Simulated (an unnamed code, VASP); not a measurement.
**Two plane-wave programs on SiO2**

File INCAR:

```
  PREC = Accurate
  ENCUT = 520
  EDIFF = 1E-6
  ISMEAR = 0
  SIGMA = 0.02
  LREAL = F
  LASPH = T
  NELM = 100
  ALGO = Normal
  ISIF = 2
  LWAVE = F
  LCHARG = F
  GGA = CA
  NBANDS = 44
```

The input KPOINTS:

```
regular mesh
0
Gamma
  6 6 6
```

POSCAR

```
SiO2
1.0
   -4.7481000000      4.7481000000      7.4880000000
    2.3740500000     -2.3740500000      3.7440000000
    2.3740500000      2.3740500000     -3.7440000000
Si O
4 8
Direct
   -0.0025029422     -0.0111939861     -0.0111156165
    0.5031506442      0.0006253832     -0.0033652454
    0.3717335364      0.2520237810      0.4985505677
    0.8773245093      0.2546760629      0.5005930150
    0.4949060870      0.6171497810      0.8685941128
    0.9975951046      0.6204711077      0.8630359007
    0.1845528095      0.2483552381      0.3760963095
    0.6914677864      0.2475774408      0.3825555089
    0.3772783596      0.1229744998      0.1199909015
    0.8823350410      0.1195383846      0.1442465592
    0.4318490296     -0.0015049581      0.6226544344
    0.9292070240      0.0012984930      0.6136220777
```

Input for the unnamed code:

```yaml
crystal:
  lattice:
    - [-4.7481, 4.7481, 7.488]
    - [2.37405, -2.37405, 3.744]
    - [2.37405, 2.37405, -3.744]
  atoms:
    - { symbol: Si, position: [-0.0025029422, -0.0111939861, -0.0111156165] }
    - { symbol: Si, position: [0.5031506442, 0.0006253832, -0.0033652454] }
    - { symbol: Si, position: [0.3717335364, 0.252023781, 0.4985505677] }
    - { symbol: Si, position: [0.8773245093, 0.2546760629, 0.500593015] }
    - { symbol: O, position: [0.494906087, 0.617149781, 0.8685941128] }
    - { symbol: O, position: [0.9975951046, 0.6204711077, 0.8630359007] }
    - { symbol: O, position: [0.1845528095, 0.2483552381, 0.3760963095] }
    - { symbol: O, position: [0.6914677864, 0.2475774408, 0.3825555089] }
    - { symbol: O, position: [0.3772783596, 0.1229744998, 0.1199909015] }
    - { symbol: O, position: [0.882335041, 0.1195383846, 0.1442465592] }
    - { symbol: O, position: [0.4318490296, -0.0015049581, 0.6226544344] }
    - { symbol: O, position: [0.929207024, 0.001298493, 0.6136220777] }
basis:
  ecutwfc: 420
kpoints:
  mp_grid: { grid: [6, 6, 6] }
hamiltonian:
  xc: lda
scf:
  occupations: { method: gaussian, width: 0.02 }
output:
  forces: true
  stress: true
  eigenvalues: true
```

Alike in both runs: task single point; functional LDA; k mesh 6 × 6 × 6; occupations gaussian, width 0.02 eV; no spin polarisation.

|  | VASP | unnamed code |
| --- | --- | --- |
| version | VASP 6.6.1 | unnamed code |
| potentials or method | VASP PAW LDA potentials, release 64 (Si, O), cutoff 520 eV | scalar-relativistic, plane waves, PAW |
| valence electrons in the cell | 64 | 64 |

The unnamed code gave:

| Item | Value |
| --- | --- |
| gap on the k mesh at the Fermi level (eV) | 5.68 |
| least direct gap on the mesh (eV) | 5.68 |
| pressure (GPa) | -1.2 |
| traceless stress, the component that is largest in VASP (GPa) | 1.58 |
| rms of the force components (eV/Å) | 0.947 |

Q: What did VASP give for the same quantities?

A: gap on the k mesh at the Fermi level (eV): 5.69; least direct gap on the mesh (eV): 5.69; pressure (GPa): -0.6; traceless stress, the component that is largest in VASP (GPa): 1.56; rms of the force components (eV/Å): 0.959.

LDA's correlation is that of Perdew and Zunger in VASP and of Perdew and Wang (1992) in the unnamed code. Atom by atom the forces differ by 0.022 eV/Å (rms over components).

Cost of the runs:

- unnamed code: 68 s of wall time on 1 thread of an Intel Xeon Platinum 8375C (Ice Lake), started by `dft run input.yaml --threads 1 --pin off --max-ram 2560MiB --backend cpu --events-out ev --progress --plain --runs-dir out`.

Each time is that of a single run on a shared host, so it is rough. A run may also have computed things that aren't shown. The unnamed code was a development build.
